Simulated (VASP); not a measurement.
**CdI2: electric field gradients with PBEsol**

The system is CdI2.

```
CELL_PARAMETERS angstrom
4.15912 0.00000 0.00000
-2.07956 3.60190 0.00000
0.00000 0.00000 6.85900
ATOMIC_POSITIONS crystal
Cd 0.00000 0.00000 0.00000
I 0.33333 0.66667 0.24920
I 0.66667 0.33333 0.75080
```

This cell differs from its parent crystal: equal xx and yy strain of -2 %.

| Property | Result |
| --- | --- |
| Program | VASP 6.6.1 |
| Task | electric field gradients |
| Functional | PBEsol |
| Potentials or basis | VASP PAW PBE potentials, release 64 (Cd, I) |
| Cutoff | 400 eV |
| k mesh | 8 × 8 × 5 |
| Occupations | fermi-dirac, width 0.03 eV |
| Spin | no spin polarisation |
| Dipole correction | no |
| Further INCAR settings | ALGO = Normal; EDIFF = 1e-08; NBANDS = 20 |

```json
{
 "Pressure": "1.1 GPa",
 "Largest force": "0.125 eV/Å",
 "Band gap on the k mesh": "2.25 eV (least direct gap 2.64 eV)",
 "Largest electric field gradient by atom": "Cd -1.3; I -35.2 V/Å²"
}
```

Forces in eV/Å, atoms in the order of the input:
```
Cd   0.000  0.000  0.000
I    0.000  0.000  0.125
I    0.000  0.000 -0.125
```

Stress tensor (GPa, compression positive):
```
1.19 0.00 0.00
0.00 1.19 0.00
0.00 0.00 0.79
```

Levels at points of the mesh, in eV from the valence-band top:
```tsv
k point	band 9	band 10	band 11	band 12	band 13	band 14	band 15	band 16	band 17	band 18
(0.00, 0.00, 0.00)	-0.35	-0.35	-0.30	-0.16	-0.16	2.48	4.31	6.28	6.28	8.16
(0.50, 0.00, 0.00)	-3.10	-2.25	-1.67	-0.85	-0.18	2.59	4.80	5.67	6.42	7.42
```

Electric field gradients, principal values (V/Å²):
| atom | least | middle | greatest (by size) |
| --- | --- | --- | --- |
| 1 Cd | 0.670 | 0.678 | -1.348 |
| 2 I | 17.586 | 17.587 | -35.173 |
| 3 I | 17.586 | 17.587 | -35.173 |

Run time: 48 s on 1 thread of Intel(R) Xeon(R) Platinum 8488C (Sapphire Rapids), with other jobs on the host, peak memory 0.21 GiB.

Caveat: the cell differs from its parent crystal (equal xx and yy strain of -2 %); without QUAD_EFG the Cq values of the log hold for a quadrupole moment of 1 mb, not for the nuclei; the PAW data sets were made with another functional, which shifts forces and pressure a little; spin-orbit coupling is left out, which moves the levels of the heavy elements; this functional lacks dispersion, which binds layers or chains, so the pressure and a relaxed spacing across them are unreliable. A k mesh can miss the band edges.
